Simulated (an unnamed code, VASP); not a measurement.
**Au in VASP and in the unnamed code**

```
CELL_PARAMETERS angstrom
2.90000 0.00000 0.00000
-1.45000 2.51147 0.00000
0.00000 0.00000 4.78240
ATOMIC_POSITIONS crystal
Au 0.33333 0.66667 0.75000
Au 0.66667 0.33333 0.25000
```

Change from the starting cell: zz strain of -2 %, PAW files.

Alike in both runs: task electric field gradients; functional PBE; k mesh 14 × 14 × 8; occupations fermi-dirac, width 0.03 eV; no spin polarisation.

```csv
,VASP,unnamed code
version,VASP 6.6.1,unnamed code
potentials or method,"VASP PAW PBE potentials, release 64 (Au)","PAW with the unnamed code's default frozen-core files, scalar-relativistic"
plane-wave cutoff (eV),400,420
valence electrons in the cell,22,38
```

The unnamed code gave:

| Quantity | Value |
| --- | --- |
| pressure (GPa) | 5.1 |
| traceless stress, the component that is largest in VASP (GPa) | 0.63 |
| size of Vzz on the site where it differs most (V/Å²) | 2.9 |

Question: What did VASP give for the same quantities?

Answer: Pressure (GPa): 4.9; traceless stress, the component that is largest in VASP (GPa): 0.59; size of Vzz on the site where it differs most (V/Å²): 6.8.

VASP's potentials hold 22 valence electrons a cell and the unnamed code's 38, so a difference there can come from the potentials and not from the codes.

Spin-orbit coupling is off throughout.

Time and hardware:

|  | VASP | unnamed code |
| --- | --- | --- |
| wall time | not given | 8.8 s |
| run on | 1 core | 1 thread |
| processor | Intel Xeon 8259CL | Intel Xeon Platinum 8175M (Skylake/Cascade Lake) |
| launch command | `mpirun -np 1 vasp_std > vasp.out` | `dft run input.yaml --threads 1 --pin off --max-ram 3072MiB --backend cpu --events-out ev --progress --plain --runs-dir out` |

Each time is that of a single run on a shared host, so it is rough. A run may also have computed things that aren't shown. The unnamed code was a development build.
